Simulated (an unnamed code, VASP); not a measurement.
**One calculation of BeGaN, two programs**

File INCAR:

```
SYSTEM = BeGaN
PREC     = Accurate       ! precision mode
ENCUT    = 600            ! plane-wave cutoff, eV
EDIFF    = 1E-6           ! SCF threshold, eV
ISMEAR   = 0              ! smearing method
SIGMA    = 0.1            ! smearing width, eV
LREAL    = .FALSE.        ! projectors in reciprocal space
LASPH    = .TRUE.         ! aspherical terms in the spheres
NELM     = 100            ! most SCF steps
ALGO     = Normal         ! electronic algorithm
ISIF     = 3              ! what is computed and relaxed
LWAVE    = .FALSE.        ! write WAVECAR
LCHARG   = .FALSE.        ! write CHGCAR
GGA      = PE             ! functional
IBRION   = 2              ! ionic algorithm
NSW      = 90             ! ionic steps
EDIFFG   = -0.04          ! ionic threshold
```

Contents of KPOINTS:

```
regular mesh
0
G
  6 6 4
  0 0 0
```

The input POSCAR:

```
BeGaN
1.0
    2.9830174000      0.0000000000      0.0000000000
    0.0000000000      2.9830174000      0.0000000000
    0.0000000000      0.0000000000      7.1040423100
Be Ga N
2 2 2
Direct
    0.5000000000      0.0000000000      0.1791800000
    0.0000000000      0.5000000000      0.8208200000
    0.0000000000      0.5000000000      0.3838599900
    0.5000000000      0.0000000000      0.6161400100
    0.0000000000      0.0000000000      0.5000000000
    0.5000000000      0.5000000000      0.5000000000
```

Input for the unnamed code:

```yaml
crystal:
  lattice:
    - [2.9830174, 0.0, 0.0]
    - [0.0, 2.9830174, 0.0]
    - [0.0, 0.0, 7.10404231]
  atoms:
    - { symbol: Be, position: [0.5, 0.0, 0.17918] }
    - { symbol: Be, position: [0.0, 0.5, 0.82082] }
    - { symbol: Ga, position: [0.0, 0.5, 0.38385999] }
    - { symbol: Ga, position: [0.5, 0.0, 0.61614001] }
    - { symbol: "N", position: [0.0, 0.0, 0.5] }
    - { symbol: "N", position: [0.5, 0.5, 0.5] }
basis:
  ecutwfc: 420
kpoints:
  mp_grid: { grid: [6, 6, 4] }
hamiltonian:
  xc: pbe
scf:
  occupations: { method: gaussian, width: 0.1 }
  lower_state_search: "off"
output:
  forces: true
  stress: true
  eigenvalues: true
relax:
  adjacent_minimum: "off"
  f_tol: 0.04
  max_steps: 70
  cell: { stress_tol: 0.4 }
```

Change from the starting cell: species swapped into the LuIO type (P4/nmm, No. 129).

Alike in both runs: task relaxation of cell and atoms; functional PBE; k mesh 6 × 6 × 4; occupations gaussian, width 0.1 eV; no spin polarisation.

|  | VASP | unnamed code |
| --- | --- | --- |
| version | VASP 6.6.1 | unnamed code |
| potentials or method | VASP PAW PBE potentials, release 64 (Be, Ga_d, N), cutoff 600 eV | scalar-relativistic, plane waves, PAW |
| valence electrons in the cell | 40 | 40 |

The unnamed code gave:

```
gap on the k mesh at the Fermi level, each at its own relaxed structure (eV) : none
relaxed volume (Å³/atom)                                                     : 13.36
relaxed cell length with the largest relative difference (Å)                 : 6.565
```

Task: Estimate VASP's values.

Result: gap on the k mesh at the Fermi level, each at its own relaxed structure (eV): none; relaxed volume (Å³/atom): 12.29; relaxed cell length with the largest relative difference (Å): 5.985.

A gap of «none» marks a metal or a gap that the smearing closes. One of these differences is far larger than is usual between the two programs; its cause wasn't traced.

Noted on VASP's run: the volume moved by over 15 %.

Cost of the runs:

- unnamed code: 83 s of wall time on 1 thread of an AMD EPYC 7R43 (Zen 3), started by `dft run input.yaml --threads 1 --pin off --max-ram 2048MiB --backend cpu --events-out ev --progress --plain --runs-dir out`.

Each time is that of a single run on a host shared with other jobs, which can slow it. The unnamed code's time covers its whole relaxation, of 15 steps. The unnamed code was a development build.
